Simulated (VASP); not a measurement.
Wanted: the native input for a VASP 6.6.1 run.

* Task: single point
* Functional: PBE
* Potentials or basis: VASP PAW PBE potentials, release 64 (La, C)
* Cutoff: 600 eV
* k mesh: 12 × 12 × 12
* Occupations: gaussian, width 0.05 eV
* Spin: no spin polarisation
* Dipole correction: no
* Further INCAR settings: ALGO = Normal; EDIFF = 1e-06; NBANDS = 14

The structure of LaC lies in POSCAR:

```
LaC
1.0
    0.0000000000      2.7183286329      2.7183286329
    2.7183286329      0.0000000000      2.7183286329
    2.7183286329      2.7183286329      0.0000000000
La C
1 1
Direct
    0.5000000000      0.5000000000      0.5000000000
    0.0000000000      0.0000000000      0.0000000000
```

These files were run (other wordings do the same):

INCAR

```
  PREC = Accurate
  ENCUT = 600
  EDIFF = 1E-6
  ISMEAR = 0
  SIGMA = 0.05
  LREAL = F
  LASPH = T
  NELM = 200
  ALGO = Normal
  ISIF = 2
  LWAVE = F
  LCHARG = T
  GGA = PE
  LELF = T
  LVHAR = T
  NBANDS = 14
  GGA_COMPAT = F
  LMAXMIX = 6
```

KPOINTS

```
Automatic mesh
0
Gamma
  12 12 12
```

Potentials or basis: VASP PAW PBE potentials, release 64 (La, C).

Run with:

```sh
$ cat potpaw_PBE.64/La/POTCAR potpaw_PBE.64/C/POTCAR > POTCAR
$ mpirun -np 1 vasp_std > vasp.out
```

Results of the run:

```
Pressure               : -0.2 GPa
Band gap on the k mesh : zero (an odd number of electrons rules out a gap without spin polarisation)
```

Caveat: spin-orbit coupling is left out, which moves the levels of the heavy elements; an odd number of electrons without spin polarisation forces a metal; a magnetic or distorted state may lie lower.

Wall time 46 s on 1 thread of Intel Xeon 8481C, on a shared host, peak memory 0.23 GiB.
